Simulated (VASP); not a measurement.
A run of VASP 6.6.1 is set up as follows.

The input POSCAR:

```
As
1.0
    2.7036817444      0.0000000000      0.0000000000
    0.0000000000      2.7036817444      0.0000000000
    0.0000000000      0.0000000000      2.7036817444
As
1
Direct
    0.5000000000      0.5000000000      0.5000000000
```

INCAR.step1

```
SYSTEM = As
PREC     = Accurate       ! precision mode
ENCUT    = 450            ! plane-wave cutoff, eV
EDIFF    = 1E-5           ! SCF threshold, eV
ISMEAR   = -1             ! smearing method
SIGMA    = 0.05           ! smearing width, eV
LREAL    = .False.        ! projectors in reciprocal space
LASPH    = .True.         ! aspherical terms in the spheres
NELM     = 300            ! most SCF steps
ALGO     = All            ! electronic algorithm
ISIF     = 2              ! what is computed and relaxed
LWAVE    = .True.         ! write WAVECAR
LCHARG   = .False.        ! write CHGCAR
GGA      = PE             ! functional
NBANDS   = 8              ! bands
GGA_COMPAT= .False.      
ISEARCH  = 1            
KPAR     = 4
```

Contents of INCAR.step2:

```
SYSTEM = As
PREC     = Accurate       ! precision mode
ENCUT    = 450            ! plane-wave cutoff, eV
EDIFF    = 1E-6           ! SCF threshold, eV
ISMEAR   = -1             ! smearing method
SIGMA    = 0.05           ! smearing width, eV
LREAL    = .False.        ! projectors in reciprocal space
LASPH    = .True.         ! aspherical terms in the spheres
NELM     = 300            ! most SCF steps
ALGO     = All            ! electronic algorithm
ISIF     = 2              ! what is computed and relaxed
LWAVE    = .False.        ! write WAVECAR
LCHARG   = .False.        ! write CHGCAR
GGA      = B3             ! functional
LHFCALC  = .True.         ! exact exchange
AEXX     = 0.2            ! exact-exchange fraction
AGGAX    = 0.72         
AGGAC    = 0.81         
ALDAC    = 0.19         
PRECFOCK = Normal       
ISTART   = 1            
NBANDS   = 8              ! bands
GGA_COMPAT= .False.      
ISEARCH  = 1            
KPAR     = 4
```

File KPOINTS:

```
regular mesh
0
Gamma
  5 5 5
  0 0 0
```

Potentials or basis: VASP PAW PBE potentials, release 64 (As).

Launch:

```bash
$ cat potpaw_PBE.64/As/POTCAR > POTCAR
$ cp INCAR.step1 INCAR
$ mpirun -np 4 vasp_std > vasp.out
$ cp INCAR.step2 INCAR
$ mpirun -np 4 vasp_std > vasp.out
```

Problem. Predict the band gap on the k mesh.

Solution. Zero (an odd number of electrons rules out a gap without spin polarisation).

Problem. Predict the pressure.

Solution. 6.0 GPa.

Caveat: the k points lie up to 0.46 Å⁻¹ apart, too coarse for converged energies and pressures of a metal; the PAW data sets were made with another functional, which shifts forces and pressure a little; an odd number of electrons without spin polarisation forces a metal; a magnetic or distorted state may lie lower.

Run time: the B3LYP single point behind this took 2.7 min of wall time on 4 MPI ranks of Intel Xeon Platinum 8259CL (Skylake/Cascade Lake). The host was shared with other jobs.
